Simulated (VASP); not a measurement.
# SiO2 (eos) (P3_221) in VASP: further runs

SiO2 (eos) is run at these levels: LDA; tasks: single point, relaxation of shape and atoms at fixed volume.

Everything below comes from runs of VASP 6.6.1. Logs are shortened: lines on timing, memory, paths and dates and some standing lists are left out, and cuts for length are marked.

## 1. The cell of the first run

It takes space group P3_221 (No. 154, trigonal). The conventional cell has a = 4.918 Å, b = 4.918 Å, c = 5.412 Å, α = 90.00°, β = 90.00°, γ = 120.00°. Within 2.1 Å of Si (site symmetry 2) lie 4 O at 1.61 Å. Within 2.1 Å of O (site symmetry 1) lie 2 Si at 1.61 Å.

## 2. Single point, LDA (volume scaled by 1.03, then relaxed in part)

INCAR reads:

```
SYSTEM = SiO2
PREC = Accurate
ENCUT = 600
EDIFF = 1E-6
ISMEAR = 0
SIGMA = 0.02
LREAL = .FALSE.
LASPH = .TRUE.
NELM = 120
ALGO = Normal
ISIF = 2
LWAVE = .FALSE.
LCHARG = .TRUE.
LELF = .TRUE.
LVHAR = .TRUE.
NBANDS = 34
GGA_COMPAT = .FALSE.
```

KPOINTS reads:

```
regular mesh
0
G
  6 6 4
  0 0 0
```

POSCAR reads:

```
SiO2
1.0
    4.9176896659      0.0000000000      0.0000000000
   -2.4588448329      4.2588441786      0.0000000000
    0.0000000000      0.0000000000      5.4119885194
Si O
3 6
Direct
    0.4698407898      0.0000000000      0.6666666667
    0.0000000000      0.4698407898      0.3333333333
    0.5301592102      0.5301592102      0.0000000000
    0.4133515881      0.2677059581      0.7855232386
    0.2677059581      0.4133515881      0.2144767614
    0.7322940419      0.1456456299      0.4521899052
    0.5866484119      0.8543543701      0.8811434281
    0.8543543701      0.5866484119      0.1188565719
    0.1456456299      0.7322940419      0.5478100948
```

Potentials or basis: VASP PAW LDA potentials, release 64 (Si, O).

On the command line:

```bash
$ cat potpaw_LDA.64/Si/POTCAR potpaw_LDA.64/O/POTCAR > POTCAR
$ mpirun -np 1 vasp_std > vasp.out
```

OUTCAR:

```text
SYSTEM = SiO2
   PREC = Accurate
   ENCUT = 600
   EDIFF = 1E-6
   ISMEAR = 0
   LREAL = .FALSE.
   LASPH = .TRUE.
   NELM = 120
   ISIF = 2

 ion  position               nearest neighbor table
   1  0.470  0.000  0.667-   4 1.61   9 1.61   7 1.61   6 1.61   3 3.06   3 3.06   2 3.06   2 3.06

   2  0.000  0.470  0.333-   5 1.61   6 1.61   8 1.61   9 1.61   3 3.06   3 3.06   1 3.06   1 3.06

   3  0.530  0.530  0.000-   7 1.61   8 1.61   4 1.61   5 1.61   1 3.06   1 3.06   2 3.06   2 3.06

   4  0.413  0.268  0.786-   1 1.61   3 1.61
   5  0.268  0.413  0.214-   2 1.61   3 1.61
   6  0.732  0.146  0.452-   2 1.61   1 1.61
   7  0.587  0.854  0.881-   3 1.61   1 1.61
   8  0.854  0.587  0.119-   3 1.61   2 1.61
   9  0.146  0.732  0.548-   1 1.61   2 1.61

  LATTYP: Found a hexagonal cell.
 ALAT       =     4.9176896659
 C/A-ratio  =     1.1005144462

  Lattice vectors:

 A1 = (   4.9176896659,   0.0000000000,   0.0000000000)
 A2 = (  -2.4588448329,   4.2588441786,   0.0000000000)
 A3 = (   0.0000000000,   0.0000000000,   5.4119885194)

Analysis of symmetry for initial positions (statically):
=====================================================================
 Subroutine PRICEL returns:
 Original cell was already a primitive cell.

 Routine SETGRP: Setting up the symmetry group for a
 hexagonal supercell.

 Subroutine GETGRP returns: Found  6 space group operations
 (whereof  2 operations were pure point group operations)
 out of a pool of 24 trial point group operations.

The static configuration has the point symmetry C_2 .
 The point group associated with its full space group is D_3 .

Analysis of symmetry for dynamics (positions and initial velocities):
=====================================================================
 Subroutine PRICEL returns:
 Original cell was already a primitive cell.

 Routine SETGRP: Setting up the symmetry group for a
 hexagonal supercell.

 Subroutine GETGRP returns: Found  6 space group operations
 (whereof  2 operations were pure point group operations)
 out of a pool of 24 trial point group operations.

The dynamic configuration has the point symmetry C_2 .
 The point group associated with its full space group is D_3 .

 Subroutine INISYM returns: Found  6 space group operations
 (whereof  2 operations are pure point group operations),
 and found     1 'primitive' translations

----------------------------------------------------------------------------------------

                                     Primitive cell

  volume of cell :     113.3469

  direct lattice vectors                    reciprocal lattice vectors
     4.917689666  0.000000000  0.000000000     0.203347520  0.117402746  0.000000000
    -2.458844833  4.258844179  0.000000000     0.000000000  0.234805491  0.000000000
     0.000000000  0.000000000  5.411988519     0.000000000  0.000000000  0.184774967

  length of vectors
     4.917689666  4.917689666  5.411988519     0.234805491  0.234805491  0.184774967

  position of ions in fractional coordinates (direct lattice)
     0.469840790  0.000000000  0.666666667
     0.000000000  0.469840790  0.333333333
     0.530159210  0.530159210  0.000000000
     0.413351588  0.267705958  0.785523239
     0.267705958  0.413351588  0.214476761
     0.732294042  0.145645630  0.452189905
     0.586648412  0.854354370  0.881143428
     0.854354370  0.586648412  0.118856572
     0.145645630  0.732294042  0.547810095

  ion indices of the primitive-cell ions
   primitive index   ion index
                 1           1
                 2           2
                 3           3
                 4           4
                 5           5
                 6           6
                 7           7
                 8           8
                 9           9

----------------------------------------------------------------------------------------

 KPOINTS: regular mesh

Automatic generation of k-mesh.
 Grid dimensions read from file:
 generate k-points for:    6    6    4

 Generating k-lattice:

  Cartesian coordinates                     Fractional coordinates (reciprocal lattice)
     0.033891253  0.019567124  0.000000000     0.166666667  0.000000000  0.000000000
     0.000000000  0.039134249  0.000000000     0.000000000  0.166666667  0.000000000
     0.000000000  0.000000000  0.046193742     0.000000000  0.000000000  0.250000000

  Length of vectors
     0.039134249  0.039134249  0.046193742

  Shift w.r.t. Gamma in fractional coordinates (k-lattice)
     0.000000000  0.000000000  0.000000000

 Subroutine IBZKPT returns following result:
 ===========================================

 Found     24 irreducible k-points:

 Following reciprocal coordinates:
            Coordinates               Weight
  0.000000  0.000000  0.000000      1.000000
  0.166667  0.000000  0.000000      6.000000
  0.333333  0.000000  0.000000      6.000000
  0.500000  0.000000  0.000000      3.000000
  0.166667  0.166667  0.000000      6.000000
  0.333333  0.166667  0.000000     12.000000
[... 16 lines left out ...]
  0.333333  0.166667  0.500000     12.000000
  0.333333  0.333333  0.500000      2.000000
   k-points           NKPTS =     24   k-points in BZ     NKDIM =     24   number of bands    NBANDS=     34
   number of dos      NEDOS =    301   number of ions     NIONS =      9
   total plane-waves  NPLWV =  76800
   dimension x,y,z NGX =    40 NGY =   40 NGZ =   48
   dimension x,y,z NGXF=    80 NGYF=   80 NGZF=   96
   ions per type =               3   6
   NGX,Y,Z   is equivalent  to a cutoff of  13.52, 13.52, 14.74 a.u.
   NGXF,Y,Z  is equivalent  to a cutoff of  27.04, 27.04, 29.49 a.u.
 SYSTEM =  SiO2
   PREC   = accura    normal or accurate (medium, high low for compatibility)
   ISTART =      0    job   : 0-new  1-cont  2-samecut
   ICHARG =      2    charge: 1-file 2-atom 10-const
   ISPIN  =      1    spin polarized calculation?
   LNONCOLLINEAR =      F non collinear calculations
   LSORBIT =      F    spin-orbit coupling
   LASPH  =      T    aspherical Exc in radial PAW
   ENCUT  =  600.0 eV  44.10 Ry    6.64 a.u.   9.82  9.82 10.81*2*pi/ulx,y,z
   NELM   =    120;   NELMIN=  2; NELMDL= -5     # of ELM steps
   EDIFF  = 0.1E-05   stopping-criterion for ELM
   LREAL  =      F    real-space projection
   EDIFFG = 0.1E-04   stopping-criterion for IOM
   NSW    =      0    number of steps for IOM
   IBRION =     -1    ionic relax: 0-MD 1-quasi-New 2-CG
   NFREE  =      0    steps in history (QN), initial steepest desc. (CG)
   ISIF   =      2    stress and relaxation
   ISYM   =      2    0-nonsym 1-usesym 2-fastsym
   POTIM  = 0.5000    time-step for ionic-motion
   TEBEG  =    0.0;   TEEND  =   0.0 temperature during run
   PSTRESS=    0.0 pullay stress
   NELECT =      48.0000    total number of electrons
   NUPDOWN=      -1.0000    fix difference up-down
   EMIN   =  10.00;   EMAX   =-10.00  energy-range for DOS
   EFERMI =   0.00;   METHOD = LEGACY
   ISMEAR =     0;   SIGMA  =   0.02  broadening in eV -4-tet -1-fermi 0-gaus
   EFERMI_NEDOS =   21; number of points for ismear=-14 and -15
   IALGO  =     38    algorithm
   IMIX   =      4    mixing-type and parameters
     AMIX     =   0.40;   BMIX     =  1.00
     AMIX_MAG =   1.60;   BMIX_MAG =  1.00
  volume/ion in A,a.u.               =      12.59        84.99
  Fermi-wavevector in a.u.,A,eV,Ry     =   1.229378  2.323187 20.563431  1.511370
  Thomas-Fermi vector in A             =   2.364267
   LORBIT       =      0    0 simple, 1 ext, 2 COOP (PROOUT), +10 PAW based schemes
   GGA     = CA    functional components
   LHFCALC =     F    Hartree Fock is set to
   AEXX    =    0.0000 exact exchange contribution
   IVDW    =     0    specifies the selected vdW correction
   LEPSILON=     F    determine dielectric tensor
   LRPA    =     F    only Hartree local field effects (RPA)
 non-spin polarized calculation
 Gauss-broadening in eV      SIGMA  =   0.02
  energy-cutoff  :      600.00
  volume of cell :      113.35
 maximum number of plane-waves:      3803
 NGX is ok and might be reduce to    40
   NGX = 19   NGY = 19   NGZ = 21

 number of electron      48.0000008 magnetization

 Free energy of the ion-electron system (eV)
  ---------------------------------------------------
  ext. energy  EPLUGINS =         0.00000000
  ---------------------------------------------------
  free energy    TOTEN  =       -77.93129882 eV

  energy without entropy =      -77.93129882  energy(sigma->0) =      -77.93129882

 E-fermi :   0.9813     XC(G=0):  -9.7922

 val. band max:        0.8311482766   @ k =   0.3333   0.3333   0.0000
 cond. band min:       6.5655090728   @ k =   0.0000   0.0000   0.0000
 fundamental gap:      5.7343607962
 Fermi energy:         0.9812610875

 k-point     1 :       0.0000    0.0000    0.0000
  band No.  band energies     occupation
      1     -18.3607      2.00000
      2     -16.7842      2.00000
      3     -16.7842      2.00000
      4     -16.1128      2.00000
      5     -16.0781      2.00000
      6     -16.0781      2.00000
[... 26 lines left out ...]
     33      13.1735      0.00000
     34      13.1738      0.00000

 k-point     2 :       0.1667    0.0000    0.0000
  band No.  band energies     occupation
      1     -18.2771      2.00000
      2     -16.8800      2.00000
      3     -16.7719      2.00000
      4     -16.1398      2.00000
      5     -16.0960      2.00000
      6     -16.0810      2.00000
[... 26 lines left out ...]
     33      12.9546      0.00000
     34      13.0704      0.00000

 k-point     3 :       0.3333    0.0000    0.0000
  band No.  band energies     occupation
      1     -18.0521      2.00000
      2     -17.1462      2.00000
      3     -16.7455      2.00000
      4     -16.1699      2.00000
      5     -16.1251      2.00000
      6     -16.0995      2.00000
[... 26 lines left out ...]
     33      12.8729      0.00000
     34      13.0639      0.00000

 k-point     4 :       0.5000    0.0000    0.0000
  band No.  band energies     occupation
      1     -17.8565      2.00000
      2     -17.3679      2.00000
      3     -16.7313      2.00000
      4     -16.1777      2.00000
      5     -16.1374      2.00000
      6     -16.1121      2.00000
[... 26 lines left out ...]
     33      12.4767      0.00000
     34      13.1481      0.00000

 k-point     5 :       0.1667    0.1667    0.0000
  band No.  band energies     occupation
      1     -18.1202      2.00000
      2     -17.0597      2.00000
      3     -16.7606      2.00000
      4     -16.1632      2.00000
      5     -16.1222      2.00000
      6     -16.0895      2.00000
[... 621 lines left out ...]
 k-point    22 :       0.1667    0.1667    0.5000
  band No.  band energies     occupation
      1     -17.8191      2.00000
      2     -17.6319      2.00000
      3     -16.4896      2.00000
      4     -16.1660      2.00000
      5     -16.1115      2.00000
      6     -16.0993      2.00000
[... 26 lines left out ...]
     33      12.3678      0.00000
     34      12.6769      0.00000

 k-point    23 :       0.3333    0.1667    0.5000
  band No.  band energies     occupation
      1     -17.7760      2.00000
      2     -17.3614      2.00000
      3     -16.8334      2.00000
      4     -16.1975      2.00000
      5     -16.1274      2.00000
      6     -16.1194      2.00000
[... 26 lines left out ...]
     33      11.9015      0.00000
     34      12.4156      0.00000

 k-point    24 :       0.3333    0.3333    0.5000
  band No.  band energies     occupation
      1     -17.7543      2.00000
      2     -17.1066      2.00000
      3     -17.1066      2.00000
      4     -16.2063      2.00000
      5     -16.1371      2.00000
      6     -16.1371      2.00000
[... 26 lines left out ...]
     33      12.2649      0.00000
     34      12.3325      0.00000

------------------------ aborting loop because EDIFF is reached ----------------------------------------

  FORCE on cell =-STRESS in cart. coord.  units (eV):
  Direction    XX          YY          ZZ          XY          YZ          ZX
  --------------------------------------------------------------------------------------
  -------------------------------------------------------------------------------------
  Total       -0.4583271     -0.4583271     -0.4550231     -0.0000000      0.0000000      0.0000000
  in kB       -6.4785282     -6.4785282     -6.4318261     -0.0000000      0.0000000      0.0000000
  external PRESSURE =      -6.4629608 kB  Pullay stress =       0.0000000 kB

 VOLUME and BASIS-vectors are now :
 -----------------------------------------------------------------------------
  energy-cutoff  :      600.00
  volume of cell :      113.35
      direct lattice vectors                 reciprocal lattice vectors
     4.917689666  0.000000000  0.000000000     0.203347520  0.117402746  0.000000000
    -2.458844833  4.258844179  0.000000000     0.000000000  0.234805491  0.000000000
     0.000000000  0.000000000  5.411988519     0.000000000  0.000000000  0.184774967

 POSITION                                       TOTAL-FORCE (eV/Angst)
 -----------------------------------------------------------------------------------
      2.31053      0.00000      3.60799        -0.027578     -0.000000     -0.000000
     -1.15527      2.00098      1.80400         0.013789     -0.023883     -0.000000
      1.30358      2.25787      0.00000         0.013789      0.023883     -0.000000
      1.37449      1.14012      4.25124        -0.008642      0.005277     -0.009254
      0.30013      1.76040      1.16075         0.008891     -0.004846      0.009254
      3.24307      0.62028      2.44725        -0.000249     -0.010123     -0.009254
      0.78423      3.63856      4.76874        -0.000249      0.010123      0.009254
      2.75897      2.49844      0.64325         0.008891      0.004846     -0.009254
     -1.08436      3.11873      2.96474        -0.008642     -0.005277      0.009254
 -----------------------------------------------------------------------------------
    total drift:                               -0.000001     -0.000002      0.000000

  FREE ENERGIE OF THE ION-ELECTRON SYSTEM (eV)
  ---------------------------------------------------
  free  energy   TOTEN  =       -77.9312988247 eV

  energy  without entropy=      -77.9312988247  energy(sigma->0) =      -77.93129882
```

It took 2 min on 1 thread of Intel Xeon 8259CL, shared host; peak memory 0.25 GiB.

What came out:

| Property | Result |
| --- | --- |
| Free energy | -77.9313 eV |
| Pressure | -0.6 GPa |
| Largest force | 0.028 eV/Å |
| Band gap on the k mesh | 5.73 eV, indirect (least direct gap 6.06 eV) |

Forces on the atoms (eV/Å):
```
Si  -0.028  0.000  0.000
Si   0.014 -0.024  0.000
Si   0.014  0.024  0.000
O   -0.009  0.005 -0.009
O    0.009 -0.005  0.009
O    0.000 -0.010 -0.009
O    0.000  0.010  0.009
O    0.009  0.005 -0.009
O   -0.009 -0.005  0.009
```

## 3. Single point, LDA (volume scaled by 1.06, then relaxed in part)

INCAR reads:

```
PREC = Accurate
ENCUT = 600
EDIFF = 1E-6
ISMEAR = 0
SIGMA = 0.02
LREAL = False
LASPH = True
NELM = 120
ALGO = Normal
ISIF = 2
LWAVE = False
LCHARG = False
GGA = CA
NBANDS = 34
GGA_COMPAT = False
```

KPOINTS reads:

```
Automatic mesh
0
Gamma
  6 6 4
```

POSCAR reads:

```
SiO2
1.0
    4.9690823866      0.0000000000      0.0000000000
   -2.4845411933      4.3033515803      0.0000000000
    0.0000000000      0.0000000000      5.4550074766
Si O
3 6
Direct
    0.4751292145      0.0000000000      0.6666666667
    0.0000000000      0.4751292145      0.3333333333
    0.5248707855      0.5248707855      0.0000000000
    0.4154567389      0.2582752025      0.7932522508
    0.2582752025      0.4154567389      0.2067477492
    0.7417247975      0.1571815363      0.4599189174
    0.5845432611      0.8428184637      0.8734144159
    0.8428184637      0.5845432611      0.1265855841
    0.1571815363      0.7417247975      0.5400810826
```

Potentials or basis: VASP PAW LDA potentials, release 64 (Si, O).

On the command line:

```bash
$ cat potpaw_LDA.64/Si/POTCAR potpaw_LDA.64/O/POTCAR > POTCAR
$ mpirun -np 1 vasp_std > vasp.out
```

Wall time 1.9 min (1 thread of Intel Xeon 8259CL, shared host); peak memory 0.25 GiB.

Results (log left out):

* Free energy: -77.9126 eV
* Pressure: -1.5 GPa
* Largest force: 0.015 eV/Å
* Band gap on the k mesh: 5.65 eV, indirect (least direct gap 6.00 eV)

Forces on the atoms (eV/Å):
```
Si  -0.015  0.000  0.000
Si   0.007 -0.013  0.000
Si   0.007  0.013  0.000
O   -0.005  0.005 -0.003
O    0.007 -0.002  0.003
O   -0.002 -0.007 -0.003
O   -0.002  0.007  0.003
O    0.007  0.002 -0.003
O   -0.005 -0.005  0.003
```

Levels at points of the mesh, in eV from the valence-band top:
```csv
k point,band 20,band 21,band 22,band 23,band 24,band 25,band 26,band 27,band 28,band 29
"(0.00, 0.00, 0.00)",-0.98,-0.98,-0.54,-0.36,-0.36,5.65,8.93,8.93,9.25,9.25
"(0.50, 0.00, 0.00)",-1.13,-1.08,-0.84,-0.27,-0.02,7.84,8.59,9.39,9.40,9.96
"(0.00, 0.00, 0.50)",-1.64,-1.19,-0.14,-0.14,-0.12,7.55,7.55,8.55,9.44,9.44
"(0.50, 0.00, 0.50)",-1.21,-0.89,-0.79,-0.62,-0.22,8.63,9.05,9.22,9.34,9.79
```

 A k mesh can miss the band edges.

## 4. Single point, LDA (volume scaled by 1.09, then relaxed in part)

INCAR reads:

```
  PREC = Accurate
  ENCUT = 600
  EDIFF = 1E-6
  ISMEAR = 0
  SIGMA = 0.02
  LREAL = False
  LASPH = True
  NELM = 120
  ALGO = Normal
  ISIF = 2
  LWAVE = False
  LCHARG = True
  GGA = CA
  LELF = True
  LVHAR = True
  NBANDS = 34
  GGA_COMPAT = False
```

KPOINTS is that of step 3.

POSCAR reads:

```
SiO2
1.0
    5.0188057052      0.0000000000      0.0000000000
   -2.5094028526      4.3464132374      0.0000000000
    0.0000000000      0.0000000000      5.4987960433
Si O
3 6
Direct
    0.4817079962      0.0000000000      0.6666666667
    0.0000000000      0.4817079962      0.3333333333
    0.5182920038      0.5182920038      0.0000000000
    0.4172675523      0.2460822604      0.8033004458
    0.2460822604      0.4172675523      0.1966995542
    0.7539177396      0.1711852919      0.4699671125
    0.5827324477      0.8288147081      0.8633662209
    0.8288147081      0.5827324477      0.1366337791
    0.1711852919      0.7539177396      0.5300328875
```

On the command line:

```bash
$ cat potpaw_LDA.64/Si/POTCAR potpaw_LDA.64/O/POTCAR > POTCAR
$ mpirun -np 1 vasp_std > vasp.out
```

Wall time 2.1 min (1 thread of Intel Xeon 8259CL, shared host); peak memory 0.25 GiB.

It converged, with:

```
Free energy            : -77.8798 eV
Pressure               : -2.1 GPa
Largest force          : 0.011 eV/Å
Band gap on the k mesh : 5.55 eV, indirect (least direct gap 5.94 eV)
```

Forces on the atoms (eV/Å):
```
Si  -0.011  0.000  0.000
Si   0.005 -0.009  0.000
Si   0.005  0.009  0.000
O   -0.002  0.004 -0.001
O    0.005  0.000  0.001
O   -0.002 -0.004 -0.001
O   -0.002  0.004  0.001
O    0.005  0.000 -0.001
O   -0.002 -0.004  0.001
```

Levels at points of the mesh, in eV from the valence-band top:
```tsv
k point	band 22	band 23	band 24	band 25	band 26	band 27
(0.00, 0.00, 0.00)	-0.40	-0.40	-0.39	5.55	8.85	8.85
(0.50, 0.00, 0.00)	-0.90	-0.29	0.00	7.68	8.45	9.36
(0.00, 0.00, 0.50)	-0.17	-0.07	-0.07	7.42	7.42	8.40
(0.50, 0.00, 0.50)	-0.75	-0.66	-0.26	8.53	8.94	9.11
```

 A k mesh can miss the band edges.

(Continued in part 2 of 2.)
